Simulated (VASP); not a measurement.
# KF (Pm-3m) in VASP: notebook, part 2 of 2

VASP 6.6.1. Earlier steps stand in the parts before.

## 3. Single point, PBE-based screened hybrid with 30 % exact exchange

File POSCAR:

```
KF
1.0
    3.1788706815      0.0000000000      0.0000000000
    0.0000000000      3.1788706815      0.0000000000
    0.0000000000      0.0000000000      3.1788706815
K F
1 1
Direct
    0.0000000000      0.0000000000      0.0000000000
    0.5000000000      0.5000000000      0.5000000000
```

File INCAR.step1:

```
SYSTEM = KF
ALGO = Normal ; EDIFF = 1E-5
ENCUT = 520 ; GGA = PE
ISIF = 2 ; ISMEAR = 0
LASPH = .True. ; LCHARG = .False.
LREAL = .False. ; LWAVE = .True.
NBANDS = 15 ; NELM = 100
PREC = Accurate ; SIGMA = 0.01
```

File INCAR.step2:

```
SYSTEM = KF
AEXX = 0.3 ; ALGO = Normal
EDIFF = 1E-7 ; ENCUT = 520
GGA = PE ; HFSCREEN = 0.2078
ISIF = 2 ; ISMEAR = 0
ISTART = 1 ; LASPH = .True.
LCHARG = .False. ; LHFCALC = .True.
LREAL = .False. ; LWAVE = .False.
NBANDS = 15 ; NELM = 100
PREC = Accurate ; PRECFOCK = Normal
SIGMA = 0.01
```

File KPOINTS:

```
k-points
0
Gamma
  4 4 4
  0 0 0
```

Potentials or basis: VASP PAW PBE potentials, release 64 (K_sv, F).

Run with:

```
> cat potpaw_PBE.64/K_sv/POTCAR potpaw_PBE.64/F/POTCAR > POTCAR
> cp INCAR.step1 INCAR
> mpirun -np 1 vasp_std > vasp.out
> cp INCAR.step2 INCAR
> mpirun -np 1 vasp_std > vasp.out
```

It took 3.4 min on 1 thread of AMD EPYC 7R13 (Zen 3), shared host; peak memory 0.21 GiB.

Results (log left out):

- Free energy: -10.1160 eV
- Pressure: 1.5 GPa
- Band gap on the k mesh: 9.33 eV (least direct gap 9.36 eV)

Levels at points of the mesh, in eV from the valence-band top:
```csv
k point,band 4,band 5,band 6,band 7,band 8,band 9,band 10,band 11,band 12,band 13
"(0.00, 0.00, 0.00)",-9.96,-9.96,-0.03,-0.03,-0.03,9.33,11.10,11.10,17.56,17.56
"(0.50, 0.00, 0.00)",-9.81,-9.81,-1.35,-0.18,-0.18,12.28,12.59,14.31,15.94,15.94
"(0.50, 0.50, 0.00)",-10.95,-9.71,-0.65,-0.65,0.00,11.41,11.98,15.20,15.20,18.00
"(0.50, 0.50, 0.50)",-10.67,-10.67,-1.19,-1.19,-1.19,13.69,13.69,13.69,18.82,18.82
```

Caveat: the k points lie up to 0.49 Å⁻¹ apart; the structure was generated, so it needn't be the stable form of KF; the PAW data sets were made with another functional, which shifts forces and pressure a little. A k mesh can miss the band edges.

## 4. Single point, HSE06

POSCAR is that of step 3.

File INCAR.step1:

```
PREC = Accurate
ENCUT = 520
EDIFF = 1E-5
ISMEAR = -1
SIGMA = 0.5
LREAL = False
LASPH = True
NELM = 100
ALGO = Normal
ISIF = 2
LWAVE = True
LCHARG = False
GGA = PE
NBANDS = 15
```

File INCAR.step2:

```
PREC = Accurate
ENCUT = 520
EDIFF = 1E-7
ISMEAR = -1
SIGMA = 0.5
LREAL = False
LASPH = True
NELM = 100
ALGO = Normal
ISIF = 2
LWAVE = False
LCHARG = False
GGA = PE
LHFCALC = True
HFSCREEN = 0.2079
PRECFOCK = Normal
ISTART = 1
NBANDS = 15
```

File KPOINTS:

```
regular mesh
0
Gamma
  4 4 4
```

Potentials or basis: VASP PAW PBE potentials, release 64 (K_sv, F).

Run with:

```
> cat potpaw_PBE.64/K_sv/POTCAR potpaw_PBE.64/F/POTCAR > POTCAR
> cp INCAR.step1 INCAR
> mpirun -np 1 vasp_std > vasp.out
> cp INCAR.step2 INCAR
> mpirun -np 1 vasp_std > vasp.out
```

OUTCAR:

```text
PREC = Accurate
   ENCUT = 520
   EDIFF = 1E-7
   ISMEAR = -1
   LREAL = False
   LASPH = True
   NELM = 100
   ISIF = 2
   GGA = PE
   LHFCALC = True
   HFSCREEN = 0.2079
   PRECFOCK = Normal
   ISTART = 1

 ion  position               nearest neighbor table
   1  0.000  0.000  0.000-   2 2.75   2 2.75   2 2.75   2 2.75   2 2.75   2 2.75   2 2.75   2 2.75

   2  0.500  0.500  0.500-   1 2.75   1 2.75   1 2.75   1 2.75   1 2.75   1 2.75   1 2.75   1 2.75
[... 362 lines left out ...]
     15      15.6239      0.00000

------------------------ aborting loop because EDIFF is reached ----------------------------------------

  FORCE on cell =-STRESS in cart. coord.  units (eV):
  Direction    XX          YY          ZZ          XY          YZ          ZX
  --------------------------------------------------------------------------------------
  -------------------------------------------------------------------------------------
  Total        0.3454230      0.3454230      0.3454230      0.0000000      0.0000000      0.0000000
  in kB       17.2283321     17.2283321     17.2283321      0.0000000      0.0000000      0.0000000
  external PRESSURE =      17.2283321 kB  Pullay stress =       0.0000000 kB

 VOLUME and BASIS-vectors are now :
 -----------------------------------------------------------------------------
  energy-cutoff  :      520.00
  volume of cell :       32.12
      direct lattice vectors                 reciprocal lattice vectors
     3.178870681  0.000000000  0.000000000     0.314577125  0.000000000  0.000000000
     0.000000000  3.178870681  0.000000000     0.000000000  0.314577125  0.000000000
     0.000000000  0.000000000  3.178870681     0.000000000  0.000000000  0.314577125

 POSITION                                       TOTAL-FORCE (eV/Angst)
 -----------------------------------------------------------------------------------
      0.00000      0.00000      0.00000         0.000000      0.000000      0.000000
      1.58944      1.58944      1.58944         0.000000      0.000000      0.000000
 -----------------------------------------------------------------------------------
    total drift:                               -0.000000     -0.000000     -0.000000

  FREE ENERGIE OF THE ION-ELECTRON SYSTEM (eV)
  ---------------------------------------------------
  free  energy   TOTEN  =        -9.7664678384 eV

  energy  without entropy=       -9.7658994500  energy(sigma->0) =       -9.76618364
```

Run time: 5.5 min. Hardware: 1 thread of AMD EPYC 7R13 (Zen 3), shared host; peak memory 0.22 GiB.

What came out:

```
Free energy            : -9.7665 eV
Pressure               : 1.7 GPa
Band gap on the k mesh : 8.90 eV (least direct gap 8.93 eV)
```

Caveat: the k points lie up to 0.49 Å⁻¹ apart; so wide a smearing shifts energies and pressures; the structure was generated, so it needn't be the stable form of KF; the PAW data sets were made with another functional, which shifts forces and pressure a little.

## 5. The runs side by side

```csv
level,smearing,share of exact exchange,screening parameter,gap on the mesh (eV),pressure (GPa)
PBE-based screened hybrid with 20 % exact exchange,gaussian 0.01 eV,0.2,0.5 1/Å,7.86,2.0
PBE-based screened hybrid with 30 % exact exchange,gaussian 0.01 eV,0.3,0.2078 1/Å,9.33,1.5
HSE06,fermi-dirac 0.5 eV,0.25,0.2079 1/Å,8.90,1.7
```

Alike in all rows: task single point; potentials or basis VASP PAW PBE potentials, release 64 (K_sv, F); no spin polarisation; cell as given; k mesh 4 × 4 × 4; cutoff (eV) 520.

Caveats: all runs use coarse meshes; the structure was generated, so it needn't be the stable form of KF; the PAW data sets were made with another functional, which shifts forces and pressure a little; so wide a smearing shifts energies and pressures (at least some runs).

Total energies depend on the potentials used, so only differences within one code and one set of settings carry meaning.
